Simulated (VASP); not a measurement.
# SrTiO3 (P1) in VASP: single point with PBEsol

Aim: the single point of SrTiO3 with PBEsol.

Everything below comes from runs of VASP 6.6.1. Logs are shortened: lines on timing, memory, paths and dates and some standing lists are left out, and cuts for length are marked.

## 1. The cell of the first run

The typed cell holds 5 atoms: a = 3.775 Å, b = 3.993 Å, c = 4.153 Å, α = 76.49°, β = 93.57°, γ = 94.02°.

## 2. Single point, PBEsol (atoms moved at random and the cell strained at random)

Input file INCAR:

```
SYSTEM = SrTiO3
ALGO = Normal
EDIFF = 1E-6
ENCUT = 520
GGA = PS
ISIF = 2
ISMEAR = 0
LASPH = .True.
LCHARG = .False.
LREAL = .False.
LWAVE = .False.
NBANDS = 28
NELM = 80
PREC = Accurate
SIGMA = 0.05
```

Input file KPOINTS:

```
k-points
0
Gamma
  8 8 8
  0 0 0
```

Input file POSCAR:

```
SrTiO3
1.0
    3.7706438269     -0.1294980568     -0.1159589080
   -0.1294980568      3.9627506836      0.4771357148
   -0.1159589080      0.4771357148      4.1235426983
Sr Ti O
1 1 3
Direct
   -0.1629052864     -0.0045512997      0.0206338213
    0.4903041624      0.5664039721      0.4572591549
    0.0575996954      0.5090985528      0.4835457008
    0.5477610939     -0.1054052033      0.5637141838
    0.5672403348      0.5344539781     -0.0251528608
```

Potentials or basis: VASP PAW PBE potentials, release 64 (Sr_sv, Ti_sv, O).

Launch:

```bash
$ cat potpaw_PBE.64/Sr_sv/POTCAR potpaw_PBE.64/Ti_sv/POTCAR potpaw_PBE.64/O/POTCAR > POTCAR
$ mpirun -np 1 vasp_std > vasp.out
```

OUTCAR:

```text
SYSTEM = SrTiO3
   EDIFF = 1E-6
   ENCUT = 520
   GGA = PS
   ISIF = 2
   ISMEAR = 0
   LASPH = .True.
   LREAL = .False.
   NELM = 80
   PREC = Accurate

 ion  position               nearest neighbor table
   1  0.837  0.995  0.021-   5 2.08   4 2.23   5 2.41   4 2.50   3 2.54   2 2.54   3 2.78   2 3.15
                             3 3.16   2 3.30   2 3.36   5 3.36   4 3.38   3 3.45   5 3.46   4 3.48
   2  0.490  0.566  0.457-   4 1.48   3 1.64   5 2.08   5 2.13   3 2.16   1 2.54   1 3.15   1 3.30
                             1 3.36   1 3.58   1 3.77   1 3.89
   3  0.058  0.509  0.484-   2 1.64   2 2.16   1 2.54   1 2.78   1 3.16   1 3.45
   4  0.548  0.895  0.564-   2 1.48   5 1.96   1 2.23   1 2.50   1 3.38   1 3.48
   5  0.567  0.534  0.975-   4 1.96   2 2.08   1 2.08   2 2.13   1 2.41   1 3.36   1 3.46

  LATTYP: Found a triclinic cell.
 ALAT       =     3.9934723259
 B/A-ratio  =     1.2631615638
 C/A-ratio  =     0.9452046148
 COS(alpha) =     0.0041803987
 COS(beta)  =     0.0701068667
 COS(gamma) =     0.5993914282

  Lattice vectors:

 A1 = (  -0.1294980568,   3.9627506836,   0.4771357148)
 A2 = (  -0.0135391488,   3.4856149688,  -3.6464069835)
 A3 = (  -3.7706438269,   0.1294980568,   0.1159589080)

Analysis of symmetry for initial positions (statically):
=====================================================================
 Subroutine PRICEL returns:
 Original cell was already a primitive cell.

 Routine SETGRP: Setting up the symmetry group for a
 triclinic supercell.

 Subroutine GETGRP returns: Found  1 space group operations
 (whereof  1 operations were pure point group operations)
 out of a pool of  2 trial point group operations.

The static configuration has the point symmetry C_1 .

Analysis of symmetry for dynamics (positions and initial velocities):
=====================================================================
 Subroutine PRICEL returns:
 Original cell was already a primitive cell.

 Routine SETGRP: Setting up the symmetry group for a
 triclinic supercell.

 Subroutine GETGRP returns: Found  1 space group operations
 (whereof  1 operations were pure point group operations)
 out of a pool of  2 trial point group operations.

The dynamic configuration has the point symmetry C_1 .

 Subroutine INISYM returns: Found  1 space group operations
 (whereof  1 operations are pure point group operations),
 and found     1 'primitive' translations

[... 100 lines left out ...]
   EDIFF  = 0.1E-05   stopping-criterion for ELM
   LREAL  =      F    real-space projection
   EDIFFG = 0.1E-04   stopping-criterion for IOM
   NSW    =      0    number of steps for IOM
   IBRION =     -1    ionic relax: 0-MD 1-quasi-New 2-CG
   NFREE  =      0    steps in history (QN), initial steepest desc. (CG)
   ISIF   =      2    stress and relaxation
   ISYM   =      2    0-nonsym 1-usesym 2-fastsym
   POTIM  = 0.5000    time-step for ionic-motion
   TEBEG  =    0.0;   TEEND  =   0.0 temperature during run
   PSTRESS=    0.0 pullay stress
   NELECT =      40.0000    total number of electrons
   NUPDOWN=      -1.0000    fix difference up-down
   EMIN   =  10.00;   EMAX   =-10.00  energy-range for DOS
   EFERMI =   0.00;   METHOD = LEGACY
   ISMEAR =     0;   SIGMA  =   0.05  broadening in eV -4-tet -1-fermi 0-gaus
   EFERMI_NEDOS =   21; number of points for ismear=-14 and -15
   IALGO  =     38    algorithm
   IMIX   =      4    mixing-type and parameters
     AMIX     =   0.40;   BMIX     =  1.00
     AMIX_MAG =   1.60;   BMIX_MAG =  1.00
  volume/ion in A,a.u.               =      12.13        81.85
  Fermi-wavevector in a.u.,A,eV,Ry     =   1.425026  2.692909 27.629338  2.030699
  Thomas-Fermi vector in A             =   2.545454
   LORBIT       =      0    0 simple, 1 ext, 2 COOP (PROOUT), +10 PAW based schemes
   GGA     = PS    functional components
   LHFCALC =     F    Hartree Fock is set to
   AEXX    =    0.0000 exact exchange contribution
   IVDW    =     0    specifies the selected vdW correction
   LEPSILON=     F    determine dielectric tensor
   LRPA    =     F    only Hartree local field effects (RPA)
 non-spin polarized calculation
 Gauss-broadening in eV      SIGMA  =   0.05
  energy-cutoff  :      520.00
  volume of cell :       60.65
 maximum number of plane-waves:      1651
   NGX = 13   NGY = 15   NGZ = 15

 number of electron      40.0000001 magnetization

 Free energy of the ion-electron system (eV)
  ---------------------------------------------------
  ext. energy  EPLUGINS =         0.00000000
  ---------------------------------------------------
  free energy    TOTEN  =       -34.93467169 eV

  energy without entropy =      -34.93467169  energy(sigma->0) =      -34.93467169

 E-fermi :   4.5407     XC(G=0): -11.1376

 val. band max:        4.3023568470   @ k =   0.5000   0.5000   0.5000
 cond. band min:       6.7855118834   @ k =  -0.0000  -0.3750   0.1250
 fundamental gap:      2.4831550364
 Fermi energy:         4.5406668528

 k-point     1 :       0.0000    0.0000    0.0000
  band No.  band energies     occupation
      1     -51.3797      2.00000
      2     -29.0672      2.00000
      3     -28.6354      2.00000
      4     -27.9467      2.00000
      5     -27.5570      2.00000
      6     -14.1430      2.00000
[... 733 lines left out ...]
     27      12.3261      0.00000
     28      12.5847      0.00000

 [... further k-points ...]

------------------------ aborting loop because EDIFF is reached ----------------------------------------

  FORCE on cell =-STRESS in cart. coord.  units (eV):
  Direction    XX          YY          ZZ          XY          YZ          ZX
  --------------------------------------------------------------------------------------
  -------------------------------------------------------------------------------------
  Total       16.8583161     29.6352234     12.1546035      7.5791816     -1.3739260      1.4364888
  in kB      445.3573729    782.8934470    321.0962616    200.2242920    -36.2959179     37.9486810
  external PRESSURE =     516.4490272 kB  Pullay stress =       0.0000000 kB

 VOLUME and BASIS-vectors are now :
 -----------------------------------------------------------------------------
  energy-cutoff  :      520.00
  volume of cell :       60.65
      direct lattice vectors                 reciprocal lattice vectors
     3.770643827 -0.129498057 -0.115958908     0.265679434  0.007892478  0.006557981
    -0.129498057  3.962750684  0.477135715     0.007892478  0.256149865 -0.029417192
    -0.115958908  0.477135715  4.123542698     0.006557981 -0.029417192  0.246098203

 POSITION                                       TOTAL-FORCE (eV/Angst)
 -----------------------------------------------------------------------------------
      3.02508      3.84616      0.46298         4.792382      4.605476     -0.639049
      1.72239      2.39920      2.09892         2.272388    -15.497671     -3.291642
      0.09519      2.24069      2.23015        -5.924236     -1.699513      0.099579
      1.88420      3.74309      2.68782         0.791930     17.558249      0.549186
      1.95661      2.50959      4.20905        -1.932465     -4.966542      3.281926
 -----------------------------------------------------------------------------------
    total drift:                                0.000316      0.000816     -0.000128

  FREE ENERGIE OF THE ION-ELECTRON SYSTEM (eV)
  ---------------------------------------------------
  free  energy   TOTEN  =       -34.9346716873 eV

  energy  without entropy=      -34.9346716873  energy(sigma->0) =      -34.93467169
```

OSZICAR:

```text
N       E                     dE             d eps       ncg     rms          rms(c)
DAV:   1     0.444557214935E+03    0.44456E+03   -0.20775E+04 14560   0.156E+03
DAV:   2     0.742512725820E+01   -0.43713E+03   -0.41696E+03 16324   0.440E+02
DAV:   3    -0.413702727785E+02   -0.48795E+02   -0.48342E+02 20356   0.142E+02
DAV:   4    -0.437410914790E+02   -0.23708E+01   -0.23621E+01 21236   0.282E+01
DAV:   5    -0.437912896761E+02   -0.50198E-01   -0.50183E-01 19584   0.403E+00    0.517E+01
DAV:   6    -0.354412558913E+02    0.83500E+01   -0.56359E+01 22288   0.766E+01    0.321E+01
DAV:   7    -0.351212929649E+02    0.31996E+00   -0.14559E+01 19816   0.400E+01    0.217E+01
DAV:   8    -0.349594035305E+02    0.16189E+00   -0.20268E+00 19944   0.188E+01    0.247E+00
DAV:   9    -0.349281132940E+02    0.31290E-01   -0.43481E-01 20072   0.744E+00    0.960E-01
DAV:  10    -0.349336513303E+02   -0.55380E-02   -0.25348E-02 20960   0.135E+00    0.406E-01
DAV:  11    -0.349345176895E+02   -0.86636E-03   -0.36924E-03 19900   0.591E-01    0.116E-01
DAV:  12    -0.349346410103E+02   -0.12332E-03   -0.67619E-04 21796   0.196E-01    0.585E-02
DAV:  13    -0.349346684185E+02   -0.27408E-04   -0.95618E-05 20512   0.790E-02    0.179E-02
DAV:  14    -0.349346711887E+02   -0.27702E-05   -0.22251E-05 23548   0.361E-02    0.118E-02
DAV:  15    -0.349346716873E+02   -0.49858E-06   -0.29419E-06 14268   0.158E-02
   1 F= -.34934672E+02 E0= -.34934672E+02  d E =-.806700E-14
```

stdout:

```text
POSCAR found type information on POSCAR SrTiO
 POSCAR found :  3 types and       5 ions
 scaLAPACK will be used
 -----------------------------------------------------------------------------
|                                                                             |
|                                                                             |
|     You enforced a specific xc type in the INCAR file but a different       |
|     I HOPE YOU KNOW WHAT YOU ARE DOING!                                     |
|                                                                             |
 -----------------------------------------------------------------------------

 LDA part: xc-table for (Slater+PW92), standard interpolation
 POSCAR, INCAR and KPOINTS ok, starting setup
 FFT: planning ... GRIDC
 FFT: planning ... GRID_SOFT
 FFT: planning ... GRID
 WAVECAR not read
 entering main loop
```

Run time: 3.4 min. Hardware: 1 thread of Intel Xeon 6975P-C (Granite Rapids), shared host; peak memory 0.5 GiB.

What came out:

* Free energy: -34.9347 eV
* Pressure: 51.6 GPa
* Largest force: 17.585 eV/Å
* Band gap on the k mesh: 2.48 eV (least direct gap 2.72 eV)

Forces on the atoms (eV/Å):
```
Sr    4.792   4.605  -0.639
Ti    2.272 -15.498  -3.292
O    -5.924  -1.700   0.100
O     0.792  17.558   0.549
O    -1.932  -4.967   3.282
```

Levels at points of the mesh, in eV from the valence-band top:
```
           k point  band 18  band 19  band 20  band 21  band 22  band 23
(0.00, 0.00, 0.00)    -1.76    -1.52    -0.42     2.72     3.24     4.67
(0.50, 0.00, 0.00)    -2.32    -1.63    -0.57     4.00     4.31     4.83
(0.00, 0.50, 0.00)    -1.77    -1.35    -1.09     2.60     3.61     4.18
(0.50, 0.50, 0.00)    -1.63    -1.12    -0.97     3.16     4.49     4.58
(0.00, 0.00, 0.50)    -2.12    -1.73    -0.48     2.79     3.53     4.12
(0.50, 0.00, 0.50)    -2.12    -0.91    -0.48     3.60     4.31     5.37
(0.00, 0.50, 0.50)    -1.97    -1.12    -0.15     2.69     3.68     4.58
(0.50, 0.50, 0.50)    -1.27    -0.51     0.00     3.37     4.00     4.97
```

Caveat: the cell differs from its parent crystal (atoms moved at random and the cell strained at random); atoms lie so close that the PAW spheres overlap strongly, which falsifies energies and pressures; the stress differs along the axes, from 32 to 78 GPa; the PAW data sets were made with another functional, which shifts forces and pressure a little.
